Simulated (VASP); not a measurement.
The system is Pt.

```xyz
1
Lattice="-1.3932 1.3932 2.1195 1.3932 -1.3932 2.1195 1.3932 1.3932 -2.1195" Properties=species:S:1:pos:R:3 pbc="T T T"
Pt    0.0000    0.0000    0.0000
```

| Item | Value |
| --- | --- |
| Program | VASP 6.6.1 |
| Task | relaxation of cell and atoms |
| Functional | r2SCAN |
| Potentials or basis | VASP PAW PBE potentials, release 64 (Pt) |
| Cutoff | 600 eV |
| k mesh | 8 × 8 × 8 |
| Occupations | gaussian, width 0.1 eV |
| Spin | no spin polarisation |

At the start: pressure -15.1 GPa; volume 16.45 Å³/atom.

How do energy, volume and symmetry change on relaxing?

Over 10 steps the energy falls by 83.9 meV/atom and the volume is 15.29 Å³/atom (-7.1 %); space group I4/mmm (No. 139, to 0.1 Å) before, Fm-3m (No. 225, to 0.1 Å).

The path:
| step | energy change (eV) | largest force (eV/Å) | pressure (GPa) | volume (Å³) |
| --- | --- | --- | --- | --- |
| 1 | 0.0000 | 0.0000 | -15.06 | 16.45 |
| 2 | 0.3293 | 0.0000 | 68.38 | 13.03 |
| 3 | -0.0650 | 0.0000 | 0.10 | 15.33 |
| 4 | -0.0653 | 0.0000 | 0.84 | 15.29 |
| 5 | -0.0653 | 0.0000 | 1.30 | 15.26 |
| 6 | -0.0825 | 0.0000 | 1.32 | 15.22 |
| 7 | -0.0835 | 0.0000 | 1.55 | 15.21 |
| 8 | -0.0835 | 0.0000 | 1.57 | 15.21 |
| 9 | -0.0813 | 0.0000 | -3.77 | 15.51 |
| 10 | -0.0839 | 0.0000 | 0.00 | 15.29 |

Final structure:
```
Pt
1.0
    -1.39282    1.39282    1.97072
     1.39282   -1.39282    1.97072
     1.39282    1.39282   -1.97072
Pt
1
Direct
  0.00000 0.00000 0.00000
```

Caveat: the PAW data sets were made with another functional, which shifts forces and pressure a little.

Cost: the r2SCAN cell relaxation behind this took 90 s (wall time) on one MPI rank of Intel Xeon 6975P-C (Granite Rapids). The command was `mpirun -np 1 vasp_std > vasp.out`. The host was shared, so the time is rough.
